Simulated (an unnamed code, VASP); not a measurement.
ZnH5: VASP beside the unnamed code

File INCAR:

```
PREC = Accurate
ENCUT = 600
EDIFF = 1E-6
ISMEAR = 0
SIGMA = 0.1
LREAL = False
LASPH = True
NELM = 80
ALGO = Normal
ISIF = 3
LWAVE = False
LCHARG = False
GGA = PE
IBRION = 2
NSW = 90
EDIFFG = -0.04
```

File KPOINTS:

```
Automatic mesh
0
Gamma
  6 6 6
```

File POSCAR:

```
ZnH5
1.0
    4.3397607800      0.0000000000      0.0000000000
   -2.1698803900      3.7583430800      0.0000000000
    0.0000000000      0.0000000000      3.3952473800
Zn H
1 5
Direct
    0.0000000000      0.0000000000      0.0000000000
    0.5000000000      0.0000000000      0.5000000000
    0.5000000000      0.5000000000      0.5000000000
    0.0000000000      0.5000000000      0.5000000000
    0.3333333300      0.6666666700      0.0000000000
    0.6666666700      0.3333333300      0.0000000000
```

Input for the unnamed code:

```yaml
crystal:
  lattice:
    - [4.33976078, 0.0, 0.0]
    - [-2.16988039, 3.75834308, 0.0]
    - [0.0, 0.0, 3.39524738]
  atoms:
    - { symbol: Zn, position: [0.0, 0.0, 0.0] }
    - { symbol: H, position: [0.5, 0.0, 0.5] }
    - { symbol: H, position: [0.5, 0.5, 0.5] }
    - { symbol: H, position: [0.0, 0.5, 0.5] }
    - { symbol: H, position: [0.33333333, 0.66666667, 0.0] }
    - { symbol: H, position: [0.66666667, 0.33333333, 0.0] }
basis:
  ecutwfc: 420
kpoints:
  mp_grid: { grid: [6, 6, 6] }
hamiltonian:
  xc: pbe
scf:
  occupations: { method: gaussian, width: 0.1 }
  lower_state_search: "off"
output:
  forces: true
  stress: true
  eigenvalues: true
relax:
  adjacent_minimum: "off"
  f_tol: 0.04
  max_steps: 70
  cell: { stress_tol: 0.4 }
```

Change from the starting cell: species swapped into the LaIr5 type (P6/mmm, No. 191).

Alike in both runs: task relaxation of cell and atoms; functional PBE; k mesh 6 × 6 × 6; occupations gaussian, width 0.1 eV; no spin polarisation.

```csv
,VASP,unnamed code
version,VASP 6.6.1,unnamed code
potentials or method,"VASP PAW PBE potentials, release 64 (Zn, H), cutoff 600 eV","scalar-relativistic, plane waves, PAW"
valence electrons in the cell,17,17
```

The unnamed code gave:

```
gap on the k mesh at the Fermi level, each at its own relaxed structure (eV) : none
relaxed volume (Å³/atom)                                                     : 5.10
relaxed length of the cell vector where the two differ most in proportion (Å)              : 3.711
```

Question: Which values does VASP return?

Answer: gap on the k mesh at the Fermi level, each at its own relaxed structure (eV): none; relaxed volume (Å³/atom): 5.06; relaxed length of the cell vector where the two differ most in proportion (Å): 3.698.

A gap of «none» marks a metal or a gap that the smearing closes.

Noted on VASP's run: the volume moved by over 15 %.

Cost of the runs:

- unnamed code: 18 s of wall time on 1 thread of an Intel Xeon at 2.7 GHz, started by `dft run input.yaml --threads 1 --pin off --max-ram 2560MiB --backend cpu --events-out ev --progress --plain --runs-dir out`.

Each run was timed once on a shared host, so it is rough. The unnamed code's time covers its whole relaxation, of 8 steps. The unnamed code was a development build.
